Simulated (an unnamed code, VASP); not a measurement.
**Se in VASP and in the unnamed code**

```
Se
1.0
     5.75576    3.32309    1.49576
    -5.75576    3.32309    1.49576
     0.00000   -6.64618    1.49576
Se
6
Direct
  0.28066 0.16251 0.91818
  0.91818 0.28066 0.16251
  0.16251 0.91818 0.28066
  0.71934 0.83749 0.08182
  0.08182 0.71934 0.83749
  0.83749 0.08182 0.71934
```

Change from the starting cell: volume scaled by 1.04.

Alike in both runs: task single point; functional PBE; k mesh 6 × 6 × 6; occupations fermi-dirac, width 0.01 eV; no spin polarisation.

```csv
,VASP,unnamed code
version,VASP 6.6.1,unnamed code
potentials or method,"VASP PAW PBE potentials, release 64 (Se), cutoff 520 eV","all-electron LAPW, scalar-relativistic"
```

|  | VASP | unnamed code | unnamed code less VASP |
| --- | --- | --- | --- |
| gap on the k mesh at the Fermi level (eV) | 1.13 | 1.14 | +0.012 |
| pressure (GPa) | 0.7 | 0.6 | -0.11 |
| traceless stress, the component that is largest in VASP (GPa) | 0.48 | 0.52 | +0.040 |
| rms of the force components (eV/Å) | 0.061 | 0.054 | -0.0078 |

Atom by atom the forces differ by 0.021 eV/Å (rms over components). The unnamed code ran all-electron here, and VASP with PAW potentials.

Time and hardware:

- unnamed code: 79 s of wall time on 2 threads of an Intel Xeon Platinum 8488C (Sapphire Rapids), started by `dft run input.yaml --threads 2 --pin off --max-ram 6144MiB --backend cpu --events-out ev --progress --plain --runs-dir out`.

Each time is that of a single run on a shared host, so it is rough. A time includes anything else that the run computed. The unnamed code was a development build. These times show the scale of the cost.
